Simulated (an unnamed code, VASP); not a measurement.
# One calculation of Ir, two programs

```xyz
1
Lattice="0.0000 1.9059 1.9059 1.9059 0.0000 1.9059 1.9059 1.9059 0.0000" Properties=species:S:1:pos:R:3 pbc="T T T"
Ir    0.0000    0.0000    0.0000
```

Alike in both runs: functional LDA; k mesh 14 × 14 × 14; occupations gaussian, width 0.1 eV; no spin polarisation.

The unnamed code relaxed the structure, and its values are those at the end. VASP's run is a single point on that final structure, the one shown.

|  | VASP | unnamed code |
| --- | --- | --- |
| version | VASP 6.6.1 | unnamed code |
| potentials or method | VASP PAW LDA potentials, release 64 (Ir) | scalar-relativistic, plane waves, PAW |
| plane-wave cutoff (eV) | 500 | 420 |
| valence electrons in the cell | 9 | 17 |

The unnamed code gave:

```
gap on the k mesh at the Fermi level (eV) : none
pressure (GPa)                            : 0.0
```

**Question.** What did VASP give for the same quantities?

**Answer.** gap on the k mesh at the Fermi level (eV): none; pressure (GPa): 2.6.

The unnamed code warns that its potentials were made for another functional, while VASP's fit it. LDA's correlation is that of Perdew and Zunger in VASP and of Perdew and Wang (1992) in the unnamed code. A gap of «none» marks a metal or a gap that the smearing closes. VASP's potentials hold 9 valence electrons a cell and the unnamed code's 17, so a difference there can come from the potentials and not from the codes.

Neither program's run includes spin-orbit coupling.

How long it took:

|  | unnamed code | VASP |
| --- | --- | --- |
| wall time | 3.3 s | not given |
| run on | 2 threads | 1 core |
| processor | Intel Xeon at 2.3 GHz | Intel Xeon 8259CL |
| launch command | `dft run input.yaml --threads 2 --pin off --max-ram 6144MiB --backend cpu --events-out ev --progress --plain --runs-dir out` | `mpirun -np 1 vasp_std > vasp.out` |

Each time is that of a single run on a shared host, so it is rough. The unnamed code's time covers its whole relaxation, of 4 steps. The unnamed code was a development build. These times show the scale of the cost.
